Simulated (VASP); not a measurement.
# CsBr (Pm-3m) in VASP: single point with PBEsol

Aim: the single point of CsBr with PBEsol.

Program: VASP 6.6.1. These are calculated values, not measurements. Logs are shortened: lines on timing, memory, paths and dates and some standing lists are left out, and cuts for length are marked.

## (1) The cell of the first run

Symmetry: Pm-3m, No. 221, cubic system. Conventional cell: a = 4.329 Å, b = 4.329 Å, c = 4.329 Å, α = 90.00°, β = 90.00°, γ = 90.00°. Within 4.9 Å of Cs (site symmetry m-3m) lie 8 Br at 3.75 Å and 6 Cs at 4.33 Å. Within 4.9 Å of Br (site symmetry m-3m) lie 8 Cs at 3.75 Å and 6 Br at 4.33 Å.

## (2) Single point, PBEsol (Cl replaced by Br, lengths x 1.031, strained)

Contents of INCAR:

```
  PREC = Accurate
  ENCUT = 500
  EDIFF = 1E-6
  ISMEAR = 0
  SIGMA = 0.02
  LREAL = F
  LASPH = T
  NELM = 120
  ALGO = Normal
  ISIF = 2
  LWAVE = F
  LCHARG = F
  GGA = PS
  NBANDS = 15
  GGA_COMPAT = F
```

Contents of KPOINTS:

```
Automatic mesh
0
Gamma
  6 6 6
```

Contents of POSCAR:

```
CsBr
1.0
    4.3292457108      0.0000000000      0.0000000000
    0.0000000000      4.3292457108      0.0000000000
    0.0000000000      0.0000000000      4.3292457108
Cs Br
1 1
Direct
    0.0000000000      0.0000000000      0.0000000000
    0.5000000000      0.5000000000      0.5000000000
```

Potentials or basis: VASP PAW PBE potentials, release 64 (Cs_sv, Br).

On the command line:

```bash
$ cat potpaw_PBE.64/Cs_sv/POTCAR potpaw_PBE.64/Br/POTCAR > POTCAR
$ mpirun -np 1 vasp_std > vasp.out
```

OUTCAR:

```text
PREC = Accurate
   ENCUT = 500
   EDIFF = 1E-6
   ISMEAR = 0
   LREAL = F
   LASPH = T
   NELM = 120
   ISIF = 2
   GGA = PS

 ion  position               nearest neighbor table
   1  0.000  0.000  0.000-
   2  0.500  0.500  0.500-

  LATTYP: Found a simple cubic cell.
 ALAT       =     4.3292457108

  Lattice vectors:

 A1 = (   4.3292457108,   0.0000000000,   0.0000000000)
 A2 = (   0.0000000000,   4.3292457108,   0.0000000000)
 A3 = (   0.0000000000,   0.0000000000,   4.3292457108)

Analysis of symmetry for initial positions (statically):
=====================================================================
 Subroutine PRICEL returns:
 Original cell was already a primitive cell.

 Routine SETGRP: Setting up the symmetry group for a
 simple cubic supercell.

 Subroutine GETGRP returns: Found 48 space group operations
[... 9 lines left out ...]

 Routine SETGRP: Setting up the symmetry group for a
 simple cubic supercell.

 Subroutine GETGRP returns: Found 48 space group operations
[... 11 lines left out ...]
                                     Primitive cell

  volume of cell :      81.1403

  direct lattice vectors                    reciprocal lattice vectors
     4.329245711  0.000000000  0.000000000     0.230987120  0.000000000  0.000000000
     0.000000000  4.329245711  0.000000000     0.000000000  0.230987120  0.000000000
     0.000000000  0.000000000  4.329245711     0.000000000  0.000000000  0.230987120

  length of vectors
     4.329245711  4.329245711  4.329245711     0.230987120  0.230987120  0.230987120

  position of ions in fractional coordinates (direct lattice)
     0.000000000  0.000000000  0.000000000
     0.500000000  0.500000000  0.500000000

  ion indices of the primitive-cell ions
   primitive index   ion index
                 1           1
                 2           2

----------------------------------------------------------------------------------------

 KPOINTS: Automatic mesh

Automatic generation of k-mesh.
 Grid dimensions read from file:
 generate k-points for:    6    6    6

 Generating k-lattice:

  Cartesian coordinates                     Fractional coordinates (reciprocal lattice)
     0.038497853  0.000000000  0.000000000     0.166666667  0.000000000  0.000000000
     0.000000000  0.038497853  0.000000000     0.000000000  0.166666667  0.000000000
     0.000000000  0.000000000  0.038497853     0.000000000  0.000000000  0.166666667
[... 58 lines left out ...]
   ISIF   =      2    stress and relaxation
   ISYM   =      2    0-nonsym 1-usesym 2-fastsym
   POTIM  = 0.5000    time-step for ionic-motion
   TEBEG  =    0.0;   TEEND  =   0.0 temperature during run
   PSTRESS=    0.0 pullay stress
   NELECT =      16.0000    total number of electrons
   NUPDOWN=      -1.0000    fix difference up-down
   EMIN   =  10.00;   EMAX   =-10.00  energy-range for DOS
   EFERMI =   0.00;   METHOD = LEGACY
   ISMEAR =     0;   SIGMA  =   0.02  broadening in eV -4-tet -1-fermi 0-gaus
   EFERMI_NEDOS =   21; number of points for ismear=-14 and -15
   IALGO  =     38    algorithm
   IMIX   =      4    mixing-type and parameters
     AMIX     =   0.40;   BMIX     =  1.00
     AMIX_MAG =   1.60;   BMIX_MAG =  1.00
  volume/ion in A,a.u.               =      40.57       273.78
  Fermi-wavevector in a.u.,A,eV,Ry     =   0.952875  1.800673 12.353692  0.907971
  Thomas-Fermi vector in A             =   2.081478
   LORBIT       =      0    0 simple, 1 ext, 2 COOP (PROOUT), +10 PAW based schemes
   GGA     = PS    functional components
   LHFCALC =     F    Hartree Fock is set to
   AEXX    =    0.0000 exact exchange contribution
   IVDW    =     0    specifies the selected vdW correction
   LEPSILON=     F    determine dielectric tensor
   LRPA    =     F    only Hartree local field effects (RPA)
 non-spin polarized calculation
 Gauss-broadening in eV      SIGMA  =   0.02
  energy-cutoff  :      500.00
  volume of cell :       81.14
 maximum number of plane-waves:      2103
 NGX is ok and might be reduce to    32
   NGX = 15   NGY = 15   NGZ = 15

 number of electron      16.0000002 magnetization

 Free energy of the ion-electron system (eV)
  ---------------------------------------------------
  ext. energy  EPLUGINS =         0.00000000
  ---------------------------------------------------
  free energy    TOTEN  =        -6.33606007 eV

  energy without entropy =       -6.33606007  energy(sigma->0) =       -6.33606007

 E-fermi :  -0.4041     XC(G=0):  -8.1408

 val. band max:       -0.5531056550   @ k =   0.5000   0.5000   0.0000
 cond. band min:       3.6596714609   @ k =   0.0000   0.0000   0.0000
 fundamental gap:      4.2127771159
 Fermi energy:        -0.4040634039

 k-point     1 :       0.0000    0.0000    0.0000
  band No.  band energies     occupation
      1     -20.3521      2.00000
      2     -12.9039      2.00000
      3      -6.9392      2.00000
      4      -6.9392      2.00000
      5      -6.9392      2.00000
      6      -0.5639      2.00000
      7      -0.5639      2.00000
      8      -0.5639      2.00000
      9       3.6597      0.00000
     10       4.2777      0.00000
     11       4.2777      0.00000
     12       8.4528      0.00000
     13       8.4528      0.00000
     14       8.4528      0.00000
[... 329 lines left out ...]
      2     -12.7342      2.00000
      3      -7.3233      2.00000
      4      -7.3233      2.00000
      5      -7.3233      2.00000
      6      -1.6984      2.00000
      7      -1.6984      2.00000
      8      -1.6984      2.00000
      9       7.5674      0.00000
     10       7.5674      0.00000
     11       7.5674      0.00000
     12       8.3330      0.00000
     13       8.3330      0.00000
     14       8.3330      0.00000
     15      10.6534      0.00000

------------------------ aborting loop because EDIFF is reached ----------------------------------------

  FORCE on cell =-STRESS in cart. coord.  units (eV):
  Direction    XX          YY          ZZ          XY          YZ          ZX
  --------------------------------------------------------------------------------------
  -------------------------------------------------------------------------------------
  Total       -0.3913634     -0.3913634     -0.3913634     -0.0000000     -0.0000000     -0.0000000
  in kB       -7.7277679     -7.7277679     -7.7277679     -0.0000000     -0.0000000     -0.0000000
  external PRESSURE =      -7.7277679 kB  Pullay stress =       0.0000000 kB

 VOLUME and BASIS-vectors are now :
 -----------------------------------------------------------------------------
  energy-cutoff  :      500.00
  volume of cell :       81.14
      direct lattice vectors                 reciprocal lattice vectors
     4.329245711  0.000000000  0.000000000     0.230987120  0.000000000  0.000000000
     0.000000000  4.329245711  0.000000000     0.000000000  0.230987120  0.000000000
     0.000000000  0.000000000  4.329245711     0.000000000  0.000000000  0.230987120

 POSITION                                       TOTAL-FORCE (eV/Angst)
 -----------------------------------------------------------------------------------
      0.00000      0.00000      0.00000         0.000000      0.000000      0.000000
      2.16462      2.16462      2.16462         0.000000      0.000000      0.000000
 -----------------------------------------------------------------------------------
    total drift:                                0.000000      0.000000     -0.000000

  FREE ENERGIE OF THE ION-ELECTRON SYSTEM (eV)
  ---------------------------------------------------
  free  energy   TOTEN  =        -6.3360600745 eV

  energy  without entropy=       -6.3360600745  energy(sigma->0) =       -6.33606007
```

OSZICAR:

```text
N       E                     dE             d eps       ncg     rms          rms(c)
DAV:   1     0.861875522120E+02    0.86188E+02   -0.63446E+03   600   0.870E+02
DAV:   2     0.247265791855E+00   -0.85940E+02   -0.79178E+02   859   0.151E+02
DAV:   3    -0.653152009991E+01   -0.67788E+01   -0.67589E+01   803   0.466E+01
DAV:   4    -0.658934482923E+01   -0.57825E-01   -0.57821E-01   670   0.517E+00
DAV:   5    -0.658965064619E+01   -0.30582E-03   -0.30580E-03   838   0.387E-01    0.168E+00
DAV:   6    -0.637171806622E+01    0.21793E+00   -0.19499E-01   719   0.234E+00    0.910E-01
DAV:   7    -0.633487652540E+01    0.36842E-01   -0.10495E-01   740   0.165E+00    0.540E-01
DAV:   8    -0.633619472689E+01   -0.13182E-02   -0.12356E-02   670   0.631E-01    0.114E-01
DAV:   9    -0.633602126177E+01    0.17347E-03   -0.16089E-03   761   0.204E-01    0.571E-02
DAV:  10    -0.633605694907E+01   -0.35687E-04   -0.17521E-04   712   0.866E-02    0.136E-02
DAV:  11    -0.633606090982E+01   -0.39608E-05   -0.26778E-05   663   0.279E-02    0.880E-03
DAV:  12    -0.633606007446E+01    0.83537E-06   -0.54567E-06   733   0.126E-02
   1 F= -.63360601E+01 E0= -.63360601E+01  d E =-.119434E-27
```

stdout:

```text
POSCAR found type information on POSCAR CsBr
 POSCAR found :  2 types and       2 ions
 scaLAPACK will be used
 -----------------------------------------------------------------------------
|                                                                             |
|                                                                             |
|     You enforced a specific xc type in the INCAR file but a different       |
|     I HOPE YOU KNOW WHAT YOU ARE DOING!                                     |
|                                                                             |
 -----------------------------------------------------------------------------

 LDA part: xc-table for (Slater+PW92), standard interpolation
 POSCAR, INCAR and KPOINTS ok, starting setup
 FFT: planning ... GRIDC
 FFT: planning ... GRID_SOFT
 FFT: planning ... GRID
 WAVECAR not read
 entering main loop
```

Wall time 18 s (1 thread of Intel Xeon 8259CL, shared host); peak memory 0.18 GiB.

Results:

```
Free energy            : -6.3361 eV
Pressure               : -0.8 GPa
Band gap on the k mesh : 4.21 eV, indirect (least direct gap 4.22 eV)
```

Caveat: the cell differs from its parent crystal (Cl replaced by Br, lengths x 1.031, strained); the PAW data sets were made with another functional, which shifts forces and pressure a little; spin-orbit coupling is left out, which moves the levels of the heavy elements. A k mesh can miss the band edges.
